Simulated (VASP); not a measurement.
Wanted: the native input for a VASP 6.6.1 run.

```
Task                   : relaxation of the atoms
Functional             : LDA
Potentials or basis    : VASP PAW LDA potentials, release 64 (Si)
Cutoff                 : 520 eV
k mesh                 : 2 × 2 × 2
Occupations            : gaussian, width 0.02 eV
Spin                   : no spin polarisation
Dipole correction      : no
Further INCAR settings : LREAL = Auto; ALGO = Normal; EDIFF = 1e-06; IBRION = 2; EDIFFG = -0.03; NSW = 80
```

The structure of Si (a cell with a defect) lies in POSCAR:

```
Si
1.0
    0.0000000000      5.4300000000      5.4300000000
    5.4300000000      0.0000000000      5.4300000000
    5.4300000000      5.4300000000      0.0000000000
Si
17
Direct
    0.0000000000      0.0000000000      0.0000000000
    0.1250000000      0.1250000000      0.1250000000
    0.0000000000      0.0000000000      0.5000000000
    0.1250000000      0.1250000000      0.6250000000
    0.0000000000      0.5000000000      0.0000000000
    0.1250000000      0.6250000000      0.1250000000
    0.0000000000      0.5000000000      0.5000000000
    0.1250000000      0.6250000000      0.6250000000
    0.5000000000      0.0000000000      0.0000000000
    0.6250000000      0.1250000000      0.1250000000
    0.5000000000      0.0000000000      0.5000000000
    0.6250000000      0.1250000000      0.6250000000
    0.5000000000      0.5000000000      0.0000000000
    0.6250000000      0.6250000000      0.1250000000
    0.5000000000      0.5000000000      0.5000000000
    0.6250000000      0.6250000000      0.6250000000
    0.2414334400      1.2453162800      0.2565677500
```

The input as run:

INCAR

```
PREC = Accurate ; ENCUT = 520
EDIFF = 1E-6 ; ISMEAR = 0
SIGMA = 0.02 ; LREAL = Auto
LASPH = T ; NELM = 100
ALGO = Normal ; ISIF = 2
LWAVE = F ; LCHARG = F
IBRION = 2 ; NSW = 80
EDIFFG = -0.03
```

KPOINTS

```
Automatic mesh
0
Gamma
  2 2 2
```

Potentials or basis: VASP PAW LDA potentials, release 64 (Si).

The run is started by

```console
$ cat potpaw_LDA.64/Si/POTCAR > POTCAR
$ mpirun -np 1 vasp_std > vasp.out
```

It gave:

```yaml
Energy_gained_by_relaxing: 7.4 meV/atom
Ionic_steps: 8
Pressure_after_relaxing: 1.8 GPa
Largest_force_after_relaxing: 0.024 eV/Å
Band_gap_on_the_k_mesh: zero (bands 34 and 35 overlap by 0.24 eV)
```

Caveat: the k points lie up to 0.50 Å⁻¹ apart.

Wall time 14 min on 1 thread of Intel(R) Xeon(R) Platinum 8259CL CPU @ 2.50GHz (Skylake/Cascade Lake), on a shared host, peak memory 0.39 GiB.
